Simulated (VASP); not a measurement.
# Cd: electric field gradients with PBE

Crystal: Cd.

```
Cd
1.0
     0.00000    3.34012    3.34012
     3.34012    0.00000    3.34012
     3.34012    3.34012    0.00000
Cd
2
Cartesian
  0.0800 0.0000 0.0000
  1.6701 1.6701 1.6701
```

This cell differs from its parent crystal: atom 1 (Cd) moved by [0.08, 0.0, 0.0] A.

* Program: VASP 6.6.1
* Task: electric field gradients
* Functional: PBE
* Potentials or basis: VASP PAW PBE potentials, release 64 (Cd)
* Cutoff: 400 eV
* k mesh: 9 × 9 × 9
* Occupations: fermi-dirac, width 0.08 eV
* Spin: no spin polarisation
* Dipole correction: no
* Further INCAR settings: ALGO = Normal; EDIFF = 1e-08; NBANDS = 19

```
Pressure                                : -0.3 GPa
Largest force                           : 0.166 eV/Å
Band gap on the k mesh                  : zero (bands 12 and 13 overlap by 4.51 eV)
Largest electric field gradient by atom : Cd -14.4 V/Å²
```

Forces on the atoms (eV/Å):
```
Cd  -0.166  0.000  0.000
Cd   0.166  0.000  0.000
```

Stress tensor (GPa, compression positive):
```
-0.40  0.00  0.00
 0.00 -0.33  0.78
 0.00  0.78 -0.33
```

Levels at points of the mesh, in eV from the Fermi level:
```csv
k point,band 8,band 9,band 10,band 11,band 12,band 13,band 14,band 15,band 16,band 17
"(0.00, 0.00, 0.00)",-8.43,-8.29,-8.29,-6.30,4.10,4.26,4.42,4.79,5.30,5.47
```

Electric field gradients, principal values (V/Å²):
```csv
atom,least,middle,greatest (by size)
1 Cd,0.549,13.830,-14.379
2 Cd,0.549,13.828,-14.378
```

It took 2.4 min on 1 thread of Intel Xeon 8481C, with other jobs on the host, peak memory 0.23 GiB.

Caveat: the cell differs from its parent crystal (atom 1 (Cd) moved by [0.08, 0.0, 0.0] A); without QUAD_EFG the Cq values of the log hold for a quadrupole moment of 1 mb, not for the nuclei.
